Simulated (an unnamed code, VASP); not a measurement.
## Two plane-wave programs on Sn3O4

```
Sn O
1.0
     7.02440    0.00000    0.00727
     0.00000    5.72051    0.00000
    -0.00608    0.00000    5.97873
Sn O
6 8
Cartesian
  5.6114 2.8603 1.5004
  1.4099 2.8603 1.4962
  1.4069 2.8603 4.4856
  5.6084 2.8603 4.4898
  3.5122 0.0000 0.0036
  3.5092 0.0000 2.9930
  5.0422 1.5635 5.9839
  1.9731 1.5635 2.9915
  1.9761 4.1570 0.0021
  5.0453 4.1570 2.9945
  1.9748 1.5626 0.0021
  5.0465 1.5626 2.9945
  5.0435 4.1579 5.9839
  1.9718 4.1579 2.9915
```

Alike in both runs: functional LDA; k mesh 6 × 6 × 6; occupations gaussian, width 0.1 eV; no spin polarisation.

The unnamed code relaxed the structure, and its values are those at the end. VASP's run is a single point on that final structure, the one shown.

```csv
,VASP,unnamed code
version,VASP 6.6.1,unnamed code
potentials or method,"VASP PAW LDA potentials, release 64 (Sn_d, O)","scalar-relativistic, plane waves, PAW"
plane-wave cutoff (eV),600,420
valence electrons in the cell,132,132
```

The unnamed code gave:

* gap on the k mesh at the Fermi level (eV): none
* pressure (GPa): 0.0
* rms of the force components (eV/Å): 0.002

Problem. What did VASP give for the same quantities?

Solution. gap on the k mesh at the Fermi level (eV): none; pressure (GPa): 0.4; rms of the force components (eV/Å): 0.035.

LDA's correlation is that of Perdew and Zunger in VASP and of Perdew and Wang (1992) in the unnamed code. A gap of «none» marks a metal or a gap that the smearing closes.

How long it took:

- unnamed code: 291 s of wall time on 4 threads of an Arm Neoverse V1, started by `dft run input.yaml --threads 4 --pin off --max-ram 10240MiB --backend cpu --events-out ev --progress --plain --runs-dir out`.

Each run was timed once on a host shared with other jobs, which can slow it. The unnamed code's time covers its whole relaxation, of 8 steps. The unnamed code was a development build.
